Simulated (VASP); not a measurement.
# EuH (P1) in VASP: single point with PBE

Aim: the single point of EuH with PBE.

Everything below comes from runs of VASP 6.6.1. Logs are shortened: lines on timing, memory, paths and dates and some standing lists are left out, and cuts for length are marked.

**1. The cell of the first run**

The typed cell holds 2 atoms: a = 3.055 Å, b = 3.164 Å, c = 3.082 Å, α = 83.97°, β = 87.47°, γ = 86.07°.

**2. Single point, PBE**

File INCAR:

```
SYSTEM = EuH
PREC = Accurate
ENCUT = 600
EDIFF = 1E-6
ISMEAR = -1
SIGMA = 0.15
LREAL = .False.
LASPH = .True.
NELM = 200
ALGO = Normal
ISIF = 2
LWAVE = .False.
LCHARG = .False.
GGA = PE
NBANDS = 16
GGA_COMPAT = .False.
LMAXMIX = 6
```

File KPOINTS:

```
Automatic mesh
0
Gamma
  3 3 3
  0 0 0
```

File POSCAR:

```
EuH
1.0
    3.0524900000      0.1049430000      0.0650670000
    0.1049430000      3.1580870000      0.1630820000
    0.0650670000      0.1630820000      3.0765930000
Eu H
1 1
Direct
    0.5138650000      0.4364570000      0.6294880000
    0.9928010000      0.8717130000      1.1416010000
```

Potentials or basis: VASP PAW PBE potentials, release 64 (Eu, H).

Started as:

```
$ cat potpaw_PBE.64/Eu/POTCAR potpaw_PBE.64/H/POTCAR > POTCAR
$ mpirun -np 1 vasp_std > vasp.out
```

OUTCAR:

```text
SYSTEM = EuH
   PREC = Accurate
   ENCUT = 600
   EDIFF = 1E-6
   ISMEAR = -1
   LREAL = .False.
   LASPH = .True.
   NELM = 200
   ISIF = 2
   GGA = PE

 ion  position               nearest neighbor table
   1  0.514  0.436  0.629-
   2  0.993  0.872  0.142-

  LATTYP: Found a triclinic cell.
 ALAT       =     3.1640357570
 B/A-ratio  =     1.3416150425
 C/A-ratio  =     1.6509307601
 COS(alpha) =     0.0031795798
 COS(beta)  =     0.5838631746
 COS(gamma) =     0.6960542146

  Lattice vectors:

 A1 = (  -0.1049430000,  -3.1580870000,  -0.1630820000)
 A2 = (   2.9475470000,  -3.0531440000,  -0.0980150000)
 A3 = (  -3.0923660000,  -3.0999480000,   2.8484440000)

Analysis of symmetry for initial positions (statically):
=====================================================================
 Subroutine PRICEL returns:
 Original cell was already a primitive cell.

 Routine SETGRP: Setting up the symmetry group for a
 triclinic supercell.

 Subroutine GETGRP returns: Found  1 space group operations
 (whereof  1 operations were pure point group operations)
 out of a pool of  2 trial point group operations.

The static configuration has the point symmetry C_1 .

Analysis of symmetry for dynamics (positions and initial velocities):
=====================================================================
 Subroutine PRICEL returns:
 Original cell was already a primitive cell.

 Routine SETGRP: Setting up the symmetry group for a
 triclinic supercell.

 Subroutine GETGRP returns: Found  1 space group operations
 (whereof  1 operations were pure point group operations)
 out of a pool of  2 trial point group operations.

The dynamic configuration has the point symmetry C_1 .

 Subroutine INISYM returns: Found  1 space group operations
 (whereof  1 operations are pure point group operations),
 and found     1 'primitive' translations

----------------------------------------------------------------------------------------

                                     Primitive cell

  volume of cell :      29.5322

  direct lattice vectors                    reciprocal lattice vectors
     3.052490000  0.104943000  0.065067000     0.328100874 -0.010573383 -0.006378553
     0.104943000  3.158087000  0.163082000    -0.010573383  0.317857255 -0.016625149
     0.065067000  0.163082000  3.076593000    -0.006378553 -0.016625149  0.326051023

  length of vectors
     3.054986407  3.164035757  3.081599251     0.328333163  0.318467309  0.326536907

  position of ions in fractional coordinates (direct lattice)
     0.513865000  0.436457000  0.629488000
     0.992801000  0.871713000  0.141601000

  ion indices of the primitive-cell ions
   primitive index   ion index
                 1           1
                 2           2

----------------------------------------------------------------------------------------

 KPOINTS: Automatic mesh

Automatic generation of k-mesh.
 Grid dimensions read from file:
 generate k-points for:    3    3    3

 Generating k-lattice:

  Cartesian coordinates                     Fractional coordinates (reciprocal lattice)
     0.109366958 -0.003524461 -0.002126184     0.333333333  0.000000000  0.000000000
    -0.003524461  0.105952418 -0.005541716    -0.000000000  0.333333333 -0.000000000
    -0.002126184 -0.005541716  0.108683674    -0.000000000 -0.000000000  0.333333333

  Length of vectors
     0.109444388  0.106155770  0.108845636

  Shift w.r.t. Gamma in fractional coordinates (k-lattice)
     0.000000000  0.000000000  0.000000000

 Subroutine IBZKPT returns following result:
 ===========================================

 Found     14 irreducible k-points:

 Following reciprocal coordinates:
            Coordinates               Weight
  0.000000  0.000000  0.000000      1.000000
  0.333333 -0.000000  0.000000      2.000000
 -0.000000  0.333333  0.000000      2.000000
  0.333333  0.333333  0.000000      2.000000
 -0.333333  0.333333  0.000000      2.000000
 -0.000000 -0.000000  0.333333      2.000000
  0.333333 -0.000000  0.333333      2.000000
 -0.333333  0.000000  0.333333      2.000000
 -0.000000  0.333333  0.333333      2.000000
  0.333333  0.333333  0.333333      2.000000
 -0.333333  0.333333  0.333333      2.000000
  0.000000 -0.333333  0.333333      2.000000
  0.333333 -0.333333  0.333333      2.000000
 -0.333333 -0.333333  0.333333      2.000000
   k-points           NKPTS =     14   k-points in BZ     NKDIM =     14   number of bands    NBANDS=     16
   number of dos      NEDOS =    301   number of ions     NIONS =      2
   total plane-waves  NPLWV =  18816
   dimension x,y,z NGX =    24 NGY =   28 NGZ =   28
   dimension x,y,z NGXF=    48 NGYF=   56 NGZF=   56
   ions per type =               1   1
   NGX,Y,Z   is equivalent  to a cutoff of  13.06, 14.71, 15.11 a.u.
   NGXF,Y,Z  is equivalent  to a cutoff of  26.12, 29.42, 30.21 a.u.
 SYSTEM =  EuH
   PREC   = accura    normal or accurate (medium, high low for compatibility)
   ISTART =      0    job   : 0-new  1-cont  2-samecut
   ICHARG =      2    charge: 1-file 2-atom 10-const
   ISPIN  =      1    spin polarized calculation?
   LNONCOLLINEAR =      F non collinear calculations
   LSORBIT =      F    spin-orbit coupling
   LASPH  =      T    aspherical Exc in radial PAW
   ENCUT  =  600.0 eV  44.10 Ry    6.64 a.u.   6.10  6.32  6.15*2*pi/ulx,y,z
   NELM   =    200;   NELMIN=  2; NELMDL= -5     # of ELM steps
   EDIFF  = 0.1E-05   stopping-criterion for ELM
   LREAL  =      F    real-space projection
   EDIFFG = 0.1E-04   stopping-criterion for IOM
   NSW    =      0    number of steps for IOM
   IBRION =     -1    ionic relax: 0-MD 1-quasi-New 2-CG
   NFREE  =      0    steps in history (QN), initial steepest desc. (CG)
   ISIF   =      2    stress and relaxation
   ISYM   =      2    0-nonsym 1-usesym 2-fastsym
   POTIM  = 0.5000    time-step for ionic-motion
   TEBEG  =    0.0;   TEEND  =   0.0 temperature during run
   PSTRESS=    0.0 pullay stress
   NELECT =      18.0000    total number of electrons
   NUPDOWN=      -1.0000    fix difference up-down
   EMIN   =  10.00;   EMAX   =-10.00  energy-range for DOS
   EFERMI =   0.00;   METHOD = LEGACY
   ISMEAR =    -1;   SIGMA  =   0.15  broadening in eV -4-tet -1-fermi 0-gaus
   EFERMI_NEDOS =   21; number of points for ismear=-14 and -15
   IALGO  =     38    algorithm
   IMIX   =      4    mixing-type and parameters
     AMIX     =   0.40;   BMIX     =  1.00
     AMIX_MAG =   1.60;   BMIX_MAG =  1.00
  volume/ion in A,a.u.               =      14.77        99.65
  Fermi-wavevector in a.u.,A,eV,Ry     =   1.388034  2.623005 26.213521  1.926639
  Thomas-Fermi vector in A             =   2.512199
   LORBIT       =      0    0 simple, 1 ext, 2 COOP (PROOUT), +10 PAW based schemes
   GGA     = PE    functional components
   LHFCALC =     F    Hartree Fock is set to
   AEXX    =    0.0000 exact exchange contribution
   IVDW    =     0    specifies the selected vdW correction
   LEPSILON=     F    determine dielectric tensor
   LRPA    =     F    only Hartree local field effects (RPA)
 non-spin polarized calculation
  energy-cutoff  :      600.00
  volume of cell :       29.53
 maximum number of plane-waves:       994
   NGX = 13   NGY = 13   NGZ = 13

 number of electron      18.0000000 magnetization

 Free energy of the ion-electron system (eV)
  ---------------------------------------------------
  ext. energy  EPLUGINS =         0.00000000
  ---------------------------------------------------
  free energy    TOTEN  =        -8.82387226 eV

  energy without entropy =       -7.61253912  energy(sigma->0) =       -8.21820569

 E-fermi :   3.9595     XC(G=0): -10.9746

 val. band max:        3.9532899879   @ k =   0.0000   0.0000   0.0000
 cond. band min:       3.9708205607   @ k =  -0.0000   0.3333   0.0000
 fundamental gap:      0.0175305728
 Fermi energy:         3.9594950720

 k-point     1 :       0.0000    0.0000    0.0000
  band No.  band energies     occupation
      1     -37.0578      2.00000
      2     -15.2598      2.00000
      3     -15.0723      2.00000
      4     -14.9909      2.00000
      5      -2.9369      2.00000
      6       3.4902      1.91612
[... 8 lines left out ...]
     15      10.2678      0.00000
     16      11.5094      0.00000

 k-point     2 :       0.3333   -0.0000    0.0000
  band No.  band energies     occupation
      1     -36.9018      2.00000
      2     -16.5816      2.00000
      3     -15.1018      2.00000
      4     -14.9035      2.00000
      5      -0.8746      2.00000
      6       3.6268      1.80374
[... 8 lines left out ...]
     15       7.9140      0.00000
     16       8.6201      0.00000

 k-point     3 :      -0.0000    0.3333    0.0000
  band No.  band energies     occupation
      1     -36.9474      2.00000
      2     -16.4759      2.00000
      3     -14.9805      2.00000
      4     -14.9036      2.00000
      5      -0.9593      2.00000
      6       3.4901      1.91617
[... 8 lines left out ...]
     15       8.5249      0.00000
     16       8.8129      0.00000

 k-point     4 :       0.3333    0.3333    0.0000
  band No.  band energies     occupation
      1     -36.7975      2.00000
      2     -16.4050      2.00000
      3     -16.1719      2.00000
      4     -14.8318      2.00000
      5      -0.9929      2.00000
      6       3.4605      1.93065
[... 8 lines left out ...]
     15       8.0580      0.00000
     16       8.9442      0.00000
[... 134 lines left out ...]
 k-point    12 :       0.0000   -0.3333    0.3333
  band No.  band energies     occupation
      1     -36.8077      2.00000
      2     -16.3770      2.00000
      3     -16.2540      2.00000
      4     -14.7800      2.00000
      5      -0.6651      2.00000
      6       3.5433      1.88258
[... 8 lines left out ...]
     15       7.9591      0.00000
     16       9.1266      0.00000

 k-point    13 :       0.3333   -0.3333    0.3333
  band No.  band energies     occupation
      1     -36.6609      2.00000
      2     -16.2261      2.00000
      3     -16.0986      2.00000
      4     -16.0386      2.00000
      5      -0.4671      2.00000
      6       3.2734      1.97957
[... 8 lines left out ...]
     15       8.6223      0.00000
     16       9.6089      0.00000

 k-point    14 :      -0.3333   -0.3333    0.3333
  band No.  band energies     occupation
      1     -36.6614      2.00000
      2     -16.2090      2.00000
      3     -16.1581      2.00000
      4     -15.9882      2.00000
      5      -0.4296      2.00000
      6       3.2913      1.97702
[... 8 lines left out ...]
     15       8.3148      0.00000
     16       9.6190      0.00000

------------------------ aborting loop because EDIFF is reached ----------------------------------------

  FORCE on cell =-STRESS in cart. coord.  units (eV):
  Direction    XX          YY          ZZ          XY          YZ          ZX
  --------------------------------------------------------------------------------------
  -------------------------------------------------------------------------------------
  Total       -0.7447875     -0.6384211     -0.6825443      0.3096816      0.2730131      0.0667639
  in kB      -40.4060704    -34.6355035    -37.0292647     16.8007871     14.8114542      3.6220604
  external PRESSURE =     -37.3569462 kB  Pullay stress =       0.0000000 kB

 VOLUME and BASIS-vectors are now :
 -----------------------------------------------------------------------------
  energy-cutoff  :      600.00
  volume of cell :       29.53
      direct lattice vectors                 reciprocal lattice vectors
     3.052490000  0.104943000  0.065067000     0.328100874 -0.010573383 -0.006378553
     0.104943000  3.158087000  0.163082000    -0.010573383  0.317857255 -0.016625149
     0.065067000  0.163082000  3.076593000    -0.006378553 -0.016625149  0.326051023

 POSITION                                       TOTAL-FORCE (eV/Angst)
 -----------------------------------------------------------------------------------
      1.65533      1.53495      2.04129         0.012368     -0.090125      0.151442
      3.13121      2.88023      0.64241        -0.012368      0.090125     -0.151442
 -----------------------------------------------------------------------------------
    total drift:                               -0.000073     -0.000657      0.000689

  FREE ENERGIE OF THE ION-ELECTRON SYSTEM (eV)
  ---------------------------------------------------
  free  energy   TOTEN  =        -8.8238722619 eV

  energy  without entropy=       -7.6125391217  energy(sigma->0) =       -8.21820569
```

Wall time 31 s (1 thread of Intel Xeon Platinum 8259CL at 2.50GHz (Skylake/Cascade Lake), shared host); peak memory 0.16 GiB.

Results:

| Quantity | Value |
| --- | --- |
| Free energy | -8.8239 eV |
| Pressure | -3.7 GPa |
| Largest force | 0.177 eV/Å |
| Band gap on the k mesh | zero (band 9 reaches 4.01 eV, above the bottom of band 10 at 3.90 eV) |

Forces in eV/Å, atoms in the order of the input:
```
Eu   0.012 -0.090  0.151
H   -0.012  0.090 -0.151
```

Levels at points of the mesh, in eV from the Fermi level:
| k point | band 7 | band 8 | band 9 | band 10 | band 11 | band 12 |
| --- | --- | --- | --- | --- | --- | --- |
| (0.00, 0.00, 0.00) | -0.41 | -0.13 | -0.10 | -0.03 | -0.01 | 0.14 |

Caveat: the k points lie up to 0.69 Å⁻¹ apart; spin-orbit coupling is left out, which moves the levels of the heavy elements; without U or exact exchange the f levels are misplaced, which can close gaps and shift moments and volumes.
